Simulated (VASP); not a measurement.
# AlSi2Cl (P-6m2) in VASP: single point with PBE

Aim: the single point of AlSi2Cl with PBE.

Program: VASP 6.6.1. These are calculated values, not measurements. Logs are shortened: lines on timing, memory, paths and dates and some standing lists are left out, and cuts for length are marked.

## (1) The cell of the first run

The structure is hexagonal, space group P-6m2 (No. 187). The conventional cell has a = 3.803 Å, b = 3.803 Å, c = 4.990 Å, α = 90.00°, β = 90.00°, γ = 120.00°. Al (site symmetry -6m2) has 6 Si at 2.52 Å and 6 Cl at 3.32 Å within 3.4 Å. Si (site symmetry 3m) has 2 Si at 2.46 to 2.53 Å and 3 Al at 2.52 Å and 3 Cl at 2.53 Å within 3.3 Å. Within 3.4 Å of Cl (site symmetry -6m2) lie 6 Si at 2.53 Å and 6 Al at 3.32 Å.

The cell was generated, and may not be a known phase.

## (2) Single point, PBE

INCAR

```
SYSTEM = AlSi2Cl
ALGO = Normal
EDIFF = 1E-6
ENCUT = 500
GGA = PE
GGA_COMPAT = .FALSE.
ISIF = 2
ISMEAR = 0
LASPH = .TRUE.
LCHARG = .FALSE.
LREAL = .FALSE.
LWAVE = .FALSE.
NBANDS = 17
NELM = 120
PREC = Accurate
SIGMA = 0.1
```

KPOINTS

```
k-points
0
G
  6 6 4
  0 0 0
```

POSCAR

```
AlSi2Cl
1.0
    3.8028207600      0.0000000000      0.0000000000
   -1.9014103800      3.2933393800      0.0000000000
    0.0000000000      0.0000000000      4.9898621600
Al Si Cl
1 2 1
Direct
    0.6666666700      0.3333333300      0.5000000000
    0.0000000000      0.0000000000      0.7468175900
    0.0000000000      0.0000000000      0.2531824100
    0.3333333300      0.6666666700      0.0000000000
```

Potentials or basis: VASP PAW PBE potentials, release 64 (Al, Si, Cl).

Launch:

```
cat potpaw_PBE.64/Al/POTCAR potpaw_PBE.64/Si/POTCAR potpaw_PBE.64/Cl/POTCAR > POTCAR
mpirun -np 1 vasp_std > vasp.out
```

OUTCAR:

```text
SYSTEM = AlSi2Cl
   EDIFF = 1E-6
   ENCUT = 500
   GGA = PE
   ISIF = 2
   ISMEAR = 0
   LASPH = .TRUE.
   LREAL = .FALSE.
   NELM = 120
   PREC = Accurate

 ion  position               nearest neighbor table
   1  0.667  0.333  0.500-   2 2.52   3 2.52   2 2.52   3 2.52   2 2.52   3 2.52
   2  0.000  0.000  0.747-   3 2.46   1 2.52   1 2.52   1 2.52   3 2.53   4 2.53   4 2.53   4 2.53

   3  0.000  0.000  0.253-   2 2.46   1 2.52   1 2.52   1 2.52   2 2.53   4 2.53   4 2.53   4 2.53

   4  0.333  0.667  0.000-   2 2.53   3 2.53   2 2.53   3 2.53   2 2.53   3 2.53

  LATTYP: Found a hexagonal cell.
 ALAT       =     3.8028207600
 C/A-ratio  =     1.3121476070

  Lattice vectors:

 A1 = (   3.8028207600,   0.0000000000,   0.0000000000)
 A2 = (  -1.9014103800,   3.2933393800,   0.0000000000)
 A3 = (   0.0000000000,   0.0000000000,   4.9898621600)

Analysis of symmetry for initial positions (statically):
=====================================================================
 Subroutine PRICEL returns:
 Original cell was already a primitive cell.

 Routine SETGRP: Setting up the symmetry group for a
 hexagonal supercell.

 Subroutine GETGRP returns: Found 12 space group operations
 (whereof 12 operations were pure point group operations)
 out of a pool of 24 trial point group operations.

The static configuration has the point symmetry D_3h.

Analysis of symmetry for dynamics (positions and initial velocities):
=====================================================================
 Subroutine PRICEL returns:
 Original cell was already a primitive cell.

 Routine SETGRP: Setting up the symmetry group for a
 hexagonal supercell.

 Subroutine GETGRP returns: Found 12 space group operations
 (whereof 12 operations were pure point group operations)
 out of a pool of 24 trial point group operations.

The dynamic configuration has the point symmetry D_3h.

 Subroutine INISYM returns: Found 12 space group operations
 (whereof 12 operations are pure point group operations),
 and found     1 'primitive' translations

----------------------------------------------------------------------------------------

                                     Primitive cell

  volume of cell :      62.4929

  direct lattice vectors                    reciprocal lattice vectors
     3.802820760  0.000000000  0.000000000     0.262962696  0.151821584  0.000000000
    -1.901410380  3.293339380  0.000000000     0.000000000  0.303643167  0.000000000
     0.000000000  0.000000000  4.989862160     0.000000000  0.000000000  0.200406337

  length of vectors
[... 85 lines left out ...]
   NSW    =      0    number of steps for IOM
   IBRION =     -1    ionic relax: 0-MD 1-quasi-New 2-CG
   NFREE  =      0    steps in history (QN), initial steepest desc. (CG)
   ISIF   =      2    stress and relaxation
   ISYM   =      2    0-nonsym 1-usesym 2-fastsym
   POTIM  = 0.5000    time-step for ionic-motion
   TEBEG  =    0.0;   TEEND  =   0.0 temperature during run
   PSTRESS=    0.0 pullay stress
   NELECT =      18.0000    total number of electrons
   NUPDOWN=      -1.0000    fix difference up-down
   EMIN   =  10.00;   EMAX   =-10.00  energy-range for DOS
   EFERMI =   0.00;   METHOD = LEGACY
   ISMEAR =     0;   SIGMA  =   0.10  broadening in eV -4-tet -1-fermi 0-gaus
   EFERMI_NEDOS =   21; number of points for ismear=-14 and -15
   IALGO  =     38    algorithm
   IMIX   =      4    mixing-type and parameters
     AMIX     =   0.40;   BMIX     =  1.00
     AMIX_MAG =   1.60;   BMIX_MAG =  1.00
  volume/ion in A,a.u.               =      15.62       105.43
  Fermi-wavevector in a.u.,A,eV,Ry     =   1.081157  2.043090 15.903852  1.168900
  Thomas-Fermi vector in A             =   2.217166
   LORBIT       =      0    0 simple, 1 ext, 2 COOP (PROOUT), +10 PAW based schemes
   GGA     = PE    functional components
   LHFCALC =     F    Hartree Fock is set to
   AEXX    =    0.0000 exact exchange contribution
   IVDW    =     0    specifies the selected vdW correction
   LEPSILON=     F    determine dielectric tensor
   LRPA    =     F    only Hartree local field effects (RPA)
 non-spin polarized calculation
 Gauss-broadening in eV      SIGMA  =   0.10
  energy-cutoff  :      500.00
  volume of cell :       62.49
 maximum number of plane-waves:      1614
 NGX is ok and might be reduce to    28

 number of electron      18.0000001 magnetization

 Free energy of the ion-electron system (eV)
  ---------------------------------------------------
  ext. energy  EPLUGINS =         0.00000000
  ---------------------------------------------------
  free energy    TOTEN  =       -13.93915254 eV

  energy without entropy =      -13.93382047  energy(sigma->0) =      -13.93648651

 E-fermi :   8.2525     XC(G=0): -10.6201

 val. band max:        8.1965599407   @ k =   0.0000   0.0000   0.5000
 cond. band min:       8.2619349404   @ k =   0.3333   0.1667   0.5000
 fundamental gap:      0.0653749997
 Fermi energy:         8.2524541890

 k-point     1 :       0.0000    0.0000    0.0000
  band No.  band energies     occupation
      1      -9.7830      2.00000
      2      -1.8699      2.00000
      3      -0.2018      2.00000
      4       2.6775      2.00000
      5       2.6775      2.00000
      6       4.6170      2.00000
[... 397 lines left out ...]
      4       0.6289      2.00000
      5       1.2136      2.00000
      6       2.6309      2.00000
[... 9 lines left out ...]
     16      15.5237      0.00000
     17      15.7520      0.00000

------------------------ aborting loop because EDIFF is reached ----------------------------------------

  FORCE on cell =-STRESS in cart. coord.  units (eV):
  Direction    XX          YY          ZZ          XY          YZ          ZX
  --------------------------------------------------------------------------------------
  -------------------------------------------------------------------------------------
  Total        9.7642686      9.7642686      5.4214348     -0.0000000      0.0000000      0.0000000
  in kB      250.3337520    250.3337514    138.9933215     -0.0000000      0.0000000      0.0000000
  external PRESSURE =     213.2202749 kB  Pullay stress =       0.0000000 kB

 VOLUME and BASIS-vectors are now :
 -----------------------------------------------------------------------------
  energy-cutoff  :      500.00
  volume of cell :       62.49
      direct lattice vectors                 reciprocal lattice vectors
     3.802820760  0.000000000  0.000000000     0.262962696  0.151821584  0.000000000
    -1.901410380  3.293339380  0.000000000     0.000000000  0.303643167  0.000000000
     0.000000000  0.000000000  4.989862160     0.000000000  0.000000000  0.200406337

 POSITION                                       TOTAL-FORCE (eV/Angst)
 -----------------------------------------------------------------------------------
      1.90141      1.09778      2.49493        -0.000000      0.000000      0.000000
      0.00000      0.00000      3.72652        -0.000000      0.000000     -0.830286
      0.00000      0.00000      1.26335        -0.000000     -0.000000      0.830286
     -0.00000      2.19556      0.00000         0.000000      0.000000      0.000000
 -----------------------------------------------------------------------------------
    total drift:                                0.000019     -0.000011     -0.000000

  FREE ENERGIE OF THE ION-ELECTRON SYSTEM (eV)
  ---------------------------------------------------
  free  energy   TOTEN  =       -13.9391525406 eV

  energy  without entropy=      -13.9338204727  energy(sigma->0) =      -13.93648651
```

stdout:

```text
POSCAR found type information on POSCAR AlSiCl
 POSCAR found :  3 types and       4 ions
 scaLAPACK will be used
 LDA part: xc-table for (Slater+PW92), standard interpolation
 POSCAR, INCAR and KPOINTS ok, starting setup
 FFT: planning ... GRIDC
 FFT: planning ... GRID_SOFT
 FFT: planning ... GRID
 WAVECAR not read
 entering main loop
```

Run time: 17 s. Hardware: 1 thread of Intel Xeon 8481C, shared host; peak memory 0.17 GiB.

Results:

- Free energy: -13.9392 eV
- Pressure: 21.3 GPa
- Largest force: 0.830 eV/Å
- Band gap on the k mesh: zero (bands 9 and 10 overlap by 1.16 eV)

Forces in eV/Å, atoms in the order of the input:
```
Al   0.000  0.000  0.000
Si   0.000  0.000 -0.830
Si   0.000  0.000  0.830
Cl   0.000  0.000  0.000
```

Caveat: the stress differs along the axes, from 14 to 25 GPa.

The gap in the log of VASP goes by the Fermi energy; the results here count the filled bands.